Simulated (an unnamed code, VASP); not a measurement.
# Two plane-wave programs on GeSe

Contents of INCAR:

```
SYSTEM = GeSe
PREC = Accurate
ENCUT = 410
EDIFF = 1E-6
ISMEAR = -1
SIGMA = 0.02
LREAL = .FALSE.
LASPH = .TRUE.
NELM = 120
ALGO = Normal
ISIF = 2
LWAVE = .FALSE.
LCHARG = .FALSE.
LDIPOL = .TRUE.
IDIPOL = 3
DIPOL = 0.5 0.5 0.332
GGA = PE
NBANDS = 28
GGA_COMPAT = .FALSE.
NELMDL = -8
```

The input KPOINTS:

```
regular mesh
0
G
  6 8 1
  0 0 0
```

File POSCAR:

```
GeSe
1.0
    4.8688058136      0.0000000000      0.0000000000
    0.0000000000      3.7666806708      0.0000000000
    0.0000000000      0.0000000000     28.5898018004
Ge Se
2 2
Direct
    0.1229150988      0.0000000000      0.3780567175
    0.6229150988      0.5000000000      0.2865159204
    0.4770849012      0.5000000000      0.3715984285
   -0.0229150988      0.0000000000      0.2929742094
```

Input for the unnamed code:

```yaml
crystal:
  lattice:
    - [4.8688058136, 0.0, 0.0]
    - [0.0, 3.7666806708, 0.0]
    - [0.0, 0.0, 28.5898018004]
  atoms:
    - { symbol: Ge, position: [0.1229150988, 0.0, 0.3780567175] }
    - { symbol: Se, position: [0.4770849012, 0.5, 0.3715984285] }
    - { symbol: Ge, position: [0.6229150988, 0.5, 0.2865159204] }
    - { symbol: Se, position: [-0.0229150988, 0.0, 0.2929742094] }
  periodic: [true, true, false]
kpoints:
  mp_grid: { grid: [6, 8, 1] }
  band_path:
    path:
      - [0.0, 0.0, 0.0]
      - [0.5, 0.0, 0.0]
      - [0.5, 0.5, 0.0]
      - [0.0, 0.5, 0.0]
      - [0.4, 0.0, 0.0]
      - [0.0, 0.364583, 0.0]
    npoints: 1
hamiltonian:
  xc: pbe
scf:
  occupations: { method: fermi_dirac, width: 0.02 }
  n_extra_bands: 5
output:
  forces: true
  stress: true
  eigenvalues: true
```

Change from the starting cell: uniaxial_x strain +3.0%.

Alike in both runs: task single point; functional PBE; k mesh 6 × 8 × 1; occupations fermi-dirac, width 0.02 eV; no spin polarisation.

```csv
,VASP,unnamed code
version,VASP 6.6.1,unnamed code
potentials or method,"VASP PAW PBE potentials, release 64 (Ge_d, Se)","plane waves, PAW"
plane-wave cutoff (eV),410,420
valence electrons in the cell,40,60
```

VASP gave:

```
gap on the k mesh at the Fermi level (eV) : 1.64
rms of the force components (eV/Å)        : 0.157
```

Problem. Which values does the unnamed code return?

Solution. gap on the k mesh at the Fermi level (eV): 1.65; rms of the force components (eV/Å): 0.146.

The functional is the same, so the differences come from potentials, cutoffs and numerics. VASP's potentials hold 40 valence electrons a cell and the unnamed code's 60, so a difference there can come from the potentials and not from the codes.

Run times:

|  | unnamed code | VASP |
| --- | --- | --- |
| wall time | 13 s | not given |
| run on | 2 threads | 1 core |
| processor | AMD EPYC 7R13 (Zen 3) | Intel Xeon 8259CL |
| launch command | `dft run input.yaml --threads 2 --pin off --max-ram 20275MiB --backend cpu --events-out ev --progress --plain --runs-dir out` | `mpirun -np 1 vasp_std > vasp.out` |

Each time is that of a single run on a shared host, so it is rough. A run may also have computed things that aren't shown. The unnamed code was a development build.
